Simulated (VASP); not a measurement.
# Tm2SiO (P-6m2) in VASP: single point with PBE

Aim: the single point of Tm2SiO with PBE.

Program: VASP 6.6.1. These are calculated values, not measurements. Logs are shortened: lines on timing, memory, paths and dates and some standing lists are left out, and cuts for length are marked.

**1. The cell of the first run**

The structure is hexagonal, space group P-6m2 (No. 187). Conventional cell: a = 3.435 Å, b = 3.435 Å, c = 8.818 Å, α = 90.00°, β = 90.00°, γ = 120.00°. Within 3.8 Å of Tm (site symmetry 3m) lie 1 Si at 2.85 Å and 7 Tm at 3.11 to 3.44 Å and 3 O at 3.47 Å. Within 2.6 Å of Si (site symmetry -6m2) lie 3 O at 1.98 Å. Within 2.6 Å of O (site symmetry -6m2) lie 3 Si at 1.98 Å.

The cell was generated, and may not be a known phase.

**2. Single point, PBE**

Input file INCAR:

```
ALGO = Normal
EDIFF = 1E-6
ENCUT = 600
GGA = PE
GGA_COMPAT = F
ISIF = 2
ISMEAR = 0
LASPH = T
LCHARG = F
LMAXMIX = 6
LREAL = F
LWAVE = F
NBANDS = 22
NELM = 200
PREC = Accurate
SIGMA = 0.15
```

Input file KPOINTS:

```
k-points
0
Gamma
  5 5 2
```

Input file POSCAR:

```
Tm2SiO
1.0
    3.4350287072     -0.0000000029      0.0000000000
   -1.7175143511      2.9748221247      0.0000000000
    0.0000000000      0.0000000000      8.8183468676
Tm Si O
2 1 1
Direct
    0.6666666667      0.3333333333      0.3235794133
    0.6666666667      0.3333333333      0.6764205867
    0.6666666667      0.3333333333      0.0000000000
    0.0000000000      0.0000000000      0.0000000000
```

Potentials or basis: VASP PAW PBE potentials, release 64 (Tm_3, Si, O), 4f in core.

On the command line:

```
> cat potpaw_PBE.64/Tm_3/POTCAR potpaw_PBE.64/Si/POTCAR potpaw_PBE.64/O/POTCAR > POTCAR
> mpirun -np 1 vasp_std > vasp.out
```

OUTCAR:

```text
EDIFF = 1E-6
   ENCUT = 600
   GGA = PE
   ISIF = 2
   ISMEAR = 0
   LASPH = T
   LREAL = F
   NELM = 200
   PREC = Accurate

 ion  position               nearest neighbor table
   1  0.667  0.333  0.324-   3 2.85   2 3.11
   2  0.667  0.333  0.676-   3 2.85   1 3.11
   3  0.667  0.333  0.000-   4 1.98   4 1.98   4 1.98   1 2.85   2 2.85
   4  0.000  0.000  0.000-   3 1.98   3 1.98   3 1.98

  LATTYP: Found a hexagonal cell.
 ALAT       =     3.4350287072
 C/A-ratio  =     2.5671828736

  Lattice vectors:

 A1 = (   3.4350287072,  -0.0000000029,   0.0000000000)
 A2 = (  -1.7175143511,   2.9748221247,   0.0000000000)
 A3 = (   0.0000000000,   0.0000000000,   8.8183468676)

Analysis of symmetry for initial positions (statically):
=====================================================================
 Subroutine PRICEL returns:
 Original cell was already a primitive cell.

 Routine SETGRP: Setting up the symmetry group for a
 hexagonal supercell.

 Subroutine GETGRP returns: Found 12 space group operations
 (whereof 12 operations were pure point group operations)
 out of a pool of 24 trial point group operations.

The static configuration has the point symmetry D_3h.

Analysis of symmetry for dynamics (positions and initial velocities):
=====================================================================
 Subroutine PRICEL returns:
 Original cell was already a primitive cell.

 Routine SETGRP: Setting up the symmetry group for a
 hexagonal supercell.

 Subroutine GETGRP returns: Found 12 space group operations
 (whereof 12 operations were pure point group operations)
 out of a pool of 24 trial point group operations.

The dynamic configuration has the point symmetry D_3h.

 Subroutine INISYM returns: Found 12 space group operations
 (whereof 12 operations are pure point group operations),
 and found     1 'primitive' translations

----------------------------------------------------------------------------------------

                                     Primitive cell

  volume of cell :      90.1112

  direct lattice vectors                    reciprocal lattice vectors
     3.435028707 -0.000000003  0.000000000     0.291118382  0.168077276  0.000000000
    -1.717514351  2.974822125  0.000000000     0.000000000  0.336154553  0.000000000
     0.000000000  0.000000000  8.818346868     0.000000000  0.000000000  0.113399939

  length of vectors
     3.435028707  3.435028707  8.818346868     0.336154553  0.336154553  0.113399939

  position of ions in fractional coordinates (direct lattice)
     0.666666667  0.333333333  0.323579413
     0.666666667  0.333333333  0.676420587
     0.666666667  0.333333333  0.000000000
     0.000000000  0.000000000  0.000000000

  ion indices of the primitive-cell ions
   primitive index   ion index
                 1           1
                 2           2
                 3           3
                 4           4

----------------------------------------------------------------------------------------

 KPOINTS: k-points

Automatic generation of k-mesh.
 Grid dimensions read from file:
 generate k-points for:    5    5    2

 Generating k-lattice:

  Cartesian coordinates                     Fractional coordinates (reciprocal lattice)
     0.058223676  0.033615455  0.000000000     0.200000000 -0.000000000  0.000000000
     0.000000000  0.067230911  0.000000000     0.000000000  0.200000000  0.000000000
     0.000000000  0.000000000  0.056699970     0.000000000  0.000000000  0.500000000

  Length of vectors
     0.067230911  0.067230911  0.056699970

  Shift w.r.t. Gamma in fractional coordinates (k-lattice)
     0.000000000  0.000000000  0.000000000

 Subroutine IBZKPT returns following result:
 ===========================================

 Found     10 irreducible k-points:

 Following reciprocal coordinates:
            Coordinates               Weight
  0.000000  0.000000  0.000000      1.000000
  0.200000  0.000000  0.000000      6.000000
  0.400000  0.000000  0.000000      6.000000
  0.200000  0.200000  0.000000      6.000000
  0.400000  0.200000  0.000000      6.000000
  0.000000  0.000000  0.500000      1.000000
  0.200000  0.000000  0.500000      6.000000
  0.400000  0.000000  0.500000      6.000000
  0.200000  0.200000  0.500000      6.000000
  0.400000  0.200000  0.500000      6.000000
   k-points           NKPTS =     10   k-points in BZ     NKDIM =     10   number of bands    NBANDS=     22
   number of dos      NEDOS =    301   number of ions     NIONS =      4
   total plane-waves  NPLWV =  54880
   dimension x,y,z NGX =    28 NGY =   28 NGZ =   70
   dimension x,y,z NGXF=    56 NGYF=   56 NGZF=  140
   ions per type =               2   1   1
   NGX,Y,Z   is equivalent  to a cutoff of  13.55, 13.55, 13.20 a.u.
   NGXF,Y,Z  is equivalent  to a cutoff of  27.10, 27.10, 26.39 a.u.
 SYSTEM =  unknown system
   PREC   = accura    normal or accurate (medium, high low for compatibility)
   ISTART =      0    job   : 0-new  1-cont  2-samecut
   ICHARG =      2    charge: 1-file 2-atom 10-const
   ISPIN  =      1    spin polarized calculation?
   LNONCOLLINEAR =      F non collinear calculations
   LSORBIT =      F    spin-orbit coupling
   LASPH  =      T    aspherical Exc in radial PAW
   ENCUT  =  600.0 eV  44.10 Ry    6.64 a.u.   6.86  6.86 17.61*2*pi/ulx,y,z
   NELM   =    200;   NELMIN=  2; NELMDL= -5     # of ELM steps
   EDIFF  = 0.1E-05   stopping-criterion for ELM
   LREAL  =      F    real-space projection
   EDIFFG = 0.1E-04   stopping-criterion for IOM
   NSW    =      0    number of steps for IOM
   IBRION =     -1    ionic relax: 0-MD 1-quasi-New 2-CG
   NFREE  =      0    steps in history (QN), initial steepest desc. (CG)
   ISIF   =      2    stress and relaxation
   ISYM   =      2    0-nonsym 1-usesym 2-fastsym
   POTIM  = 0.5000    time-step for ionic-motion
   TEBEG  =    0.0;   TEEND  =   0.0 temperature during run
   PSTRESS=    0.0 pullay stress
   NELECT =      28.0000    total number of electrons
   NUPDOWN=      -1.0000    fix difference up-down
   EMIN   =  10.00;   EMAX   =-10.00  energy-range for DOS
   EFERMI =   0.00;   METHOD = LEGACY
   ISMEAR =     0;   SIGMA  =   0.15  broadening in eV -4-tet -1-fermi 0-gaus
   EFERMI_NEDOS =   21; number of points for ismear=-14 and -15
   IALGO  =     38    algorithm
   IMIX   =      4    mixing-type and parameters
     AMIX     =   0.40;   BMIX     =  1.00
     AMIX_MAG =   1.60;   BMIX_MAG =  1.00
  volume/ion in A,a.u.               =      22.53       152.03
  Fermi-wavevector in a.u.,A,eV,Ry     =   1.108838  2.095399 16.728650  1.229521
  Thomas-Fermi vector in A             =   2.245370
   LORBIT       =      0    0 simple, 1 ext, 2 COOP (PROOUT), +10 PAW based schemes
   GGA     = PE    functional components
   LHFCALC =     F    Hartree Fock is set to
   AEXX    =    0.0000 exact exchange contribution
   IVDW    =     0    specifies the selected vdW correction
   LEPSILON=     F    determine dielectric tensor
   LRPA    =     F    only Hartree local field effects (RPA)
 non-spin polarized calculation
 Gauss-broadening in eV      SIGMA  =   0.15
  energy-cutoff  :      600.00
  volume of cell :       90.11
 maximum number of plane-waves:      3025
 NGX is ok and might be reduce to    28

 number of electron      28.0000000 magnetization

 Free energy of the ion-electron system (eV)
  ---------------------------------------------------
  ext. energy  EPLUGINS =         0.00000000
  ---------------------------------------------------
  free energy    TOTEN  =       -19.76627922 eV

  energy without entropy =      -19.72483982  energy(sigma->0) =      -19.74555952

 E-fermi :   3.7598     XC(G=0):  -9.7697

 val. band max:        3.6818720611   @ k =   0.4000   0.0000   0.0000
 cond. band min:       3.8198328668   @ k =   0.2000   0.2000   0.0000
 fundamental gap:      0.1379608058
 Fermi energy:         3.7597694615

 k-point     1 :       0.0000    0.0000    0.0000
  band No.  band energies     occupation
      1     -21.9775      2.00000
      2     -21.5549      2.00000
      3     -21.5526      2.00000
      4     -21.5526      2.00000
      5     -21.5136      2.00000
      6     -21.5136      2.00000
[... 14 lines left out ...]
     21       7.1722      0.00000
     22       7.5335      0.00000

 k-point     2 :       0.2000    0.0000    0.0000
  band No.  band energies     occupation
      1     -21.9486      2.00000
      2     -21.7309      2.00000
      3     -21.6858      2.00000
      4     -21.5937      2.00000
      5     -21.5536      2.00000
      6     -21.5326      2.00000
[... 14 lines left out ...]
     21       7.2397      0.00000
     22       7.4660      0.00000

 k-point     3 :       0.4000    0.0000    0.0000
  band No.  band energies     occupation
      1     -22.0065      2.00000
      2     -21.9519      2.00000
      3     -21.9013      2.00000
      4     -21.6593      2.00000
      5     -21.6174      2.00000
      6     -21.4972      2.00000
[... 14 lines left out ...]
     21       7.5161      0.00000
     22       8.0872      0.00000

 k-point     4 :       0.2000    0.2000    0.0000
  band No.  band energies     occupation
      1     -21.9135      2.00000
      2     -21.9070      2.00000
      3     -21.8588      2.00000
      4     -21.6943      2.00000
      5     -21.6510      2.00000
      6     -21.5040      2.00000
[... 14 lines left out ...]
     21       7.0655      0.00000
     22       7.8542      0.00000

 k-point     5 :       0.4000    0.2000    0.0000
  band No.  band energies     occupation
      1     -21.9933      2.00000
      2     -21.9394      2.00000
      3     -21.8867      2.00000
      4     -21.7811      2.00000
      5     -21.7348      2.00000
      6     -21.4862      2.00000
[... 67 lines left out ...]
 k-point     8 :       0.4000    0.0000    0.5000
  band No.  band energies     occupation
      1     -22.0062      2.00000
      2     -21.9522      2.00000
      3     -21.8991      2.00000
      4     -21.6593      2.00000
      5     -21.6174      2.00000
      6     -21.4998      2.00000
[... 14 lines left out ...]
     21       7.7447      0.00000
     22       8.1730      0.00000

 k-point     9 :       0.2000    0.2000    0.5000
  band No.  band energies     occupation
      1     -21.9127      2.00000
      2     -21.9050      2.00000
      3     -21.8591      2.00000
      4     -21.6943      2.00000
      5     -21.6511      2.00000
      6     -21.5069      2.00000
[... 14 lines left out ...]
     21       7.7285      0.00000
     22       7.9878      0.00000

 k-point    10 :       0.4000    0.2000    0.5000
  band No.  band energies     occupation
      1     -21.9930      2.00000
      2     -21.9397      2.00000
      3     -21.8849      2.00000
      4     -21.7810      2.00000
      5     -21.7350      2.00000
      6     -21.4883      2.00000
[... 14 lines left out ...]
     21       7.0840      0.00000
     22       8.2899      0.00000

------------------------ aborting loop because EDIFF is reached ----------------------------------------

  FORCE on cell =-STRESS in cart. coord.  units (eV):
  Direction    XX          YY          ZZ          XY          YZ          ZX
  --------------------------------------------------------------------------------------
  -------------------------------------------------------------------------------------
  Total        0.1722260      0.1722260      0.3263125     -0.0000000     -0.0000000     -0.0000000
  in kB        3.0621803      3.0621803      5.8018396     -0.0000000     -0.0000000     -0.0000000
  external PRESSURE =       3.9754001 kB  Pullay stress =       0.0000000 kB

 VOLUME and BASIS-vectors are now :
 -----------------------------------------------------------------------------
  energy-cutoff  :      600.00
  volume of cell :       90.11
      direct lattice vectors                 reciprocal lattice vectors
     3.435028707 -0.000000003  0.000000000     0.291118382  0.168077276  0.000000000
    -1.717514351  2.974822125  0.000000000     0.000000000  0.336154553  0.000000000
     0.000000000  0.000000000  8.818346868     0.000000000  0.000000000  0.113399939

 POSITION                                       TOTAL-FORCE (eV/Angst)
 -----------------------------------------------------------------------------------
      1.71751      0.99161      2.85344         0.000000     -0.000000      0.008140
      1.71751      0.99161      5.96491         0.000000     -0.000000     -0.008140
      1.71751      0.99161      0.00000        -0.000000      0.000000      0.000000
      0.00000      0.00000      0.00000         0.000000     -0.000000      0.000000
 -----------------------------------------------------------------------------------
    total drift:                                0.000000     -0.000000      0.000000

  FREE ENERGIE OF THE ION-ELECTRON SYSTEM (eV)
  ---------------------------------------------------
  free  energy   TOTEN  =       -19.7662792157 eV

  energy  without entropy=      -19.7248398223  energy(sigma->0) =      -19.74555952
```

Wall time 28 s (1 thread of AMD EPYC 7R43 (Zen 3), shared host); peak memory 0.2 GiB.

What came out:

```yaml
Free_energy: -19.7663 eV
Pressure: 0.4 GPa
Largest_force: 0.008 eV/Å
Band_gap_on_the_k_mesh: zero (bands 14 and 15 overlap by 0.71 eV)
```

Forces in eV/Å, atoms in the order of the input:
```
Tm   0.000  0.000  0.008
Tm   0.000  0.000 -0.008
Si   0.000  0.000  0.000
O    0.000  0.000  0.000
```

Stress tensor (GPa, compression positive):
```
0.31 0.00 0.00
0.00 0.31 0.00
0.00 0.00 0.58
```

Levels at points of the mesh, in eV from the Fermi level:
```csv
k point,band 12,band 13,band 14,band 15,band 16,band 17
"(0.00, 0.00, 0.00)",-3.82,-2.60,0.20,0.79,2.14,2.14
"(0.00, 0.00, 0.50)",-3.98,-2.70,-0.16,1.18,2.15,2.15
```

Caveat: the k points lie up to 0.42 Å⁻¹ apart, too coarse for converged energies and pressures of a metal; spin-orbit coupling is left out, which moves the levels of the heavy elements; the 4f electrons are frozen in the core, so they carry no moment and show no levels; the run has no spin polarisation.

The gap in the log of VASP goes by the Fermi energy; the results here count the filled bands.